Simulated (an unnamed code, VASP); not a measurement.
# TiSi2 in VASP and in the unnamed code

```xyz
6
Lattice="0.0000 4.0911 4.2480 2.3809 0.0000 4.2480 2.3809 4.0911 0.0000" Properties=species:S:1:pos:R:3 pbc="T T T"
Ti    3.3967    6.1104    6.2572
Ti    2.2445    4.0538    4.2954
Si    1.1974    0.6793    2.3817
Si    1.2105    3.1339    1.8410
Si    2.3288    1.4917    4.2236
Si    2.7170    7.0317    4.3653
```

Change from the starting cell: all atoms moved at random, sigma 0.15 Å a component.

Alike in both runs: task single point; functional PBEsol; k mesh 10 × 10 × 10; occupations gaussian, width 0.15 eV; no spin polarisation.

```csv
,VASP,unnamed code
version,VASP 6.6.1,unnamed code
potentials or method,"VASP PAW PBE potentials, release 64 (Ti_sv, Si)","scalar-relativistic, plane waves, PAW"
plane-wave cutoff (eV),520,420
valence electrons in the cell,40,40
```

```csv
,VASP,unnamed code,unnamed code less VASP
gap on the k mesh at the Fermi level (eV),none,none,-
pressure (GPa),12.5,12.3,-0.15
"traceless stress, the component that is largest in VASP (GPa)",-6.95,-6.92,+0.028
rms of the force components (eV/Å),2.207,2.197,-0.0097
```

VASP's potentials were made for PBE, not for PBEsol. Atom by atom the forces differ by 0.010 eV/Å (rms over components). A gap of «none» marks a metal or a gap that the smearing closes. With one functional, cell and mesh, what is left measures potentials, basis and numerics.

Time and hardware:

|  | VASP | unnamed code |
| --- | --- | --- |
| wall time | not given | 23 s |
| run on | 1 core | 2 threads |
| processor | Intel Xeon 6975P-C (Granite Rapids) | Intel Xeon 6975P-C (Granite Rapids) |
| launch command | `mpirun -np 1 vasp_std > vasp.out` | `dft run input.yaml --threads 2 --pin off --max-ram 5120MiB --backend cpu --events-out ev --progress --plain --runs-dir out` |

Each run was timed once on a host shared with other jobs, which can slow it. A time includes anything else that the run computed. The unnamed code was a development build. These times show the scale of the cost.
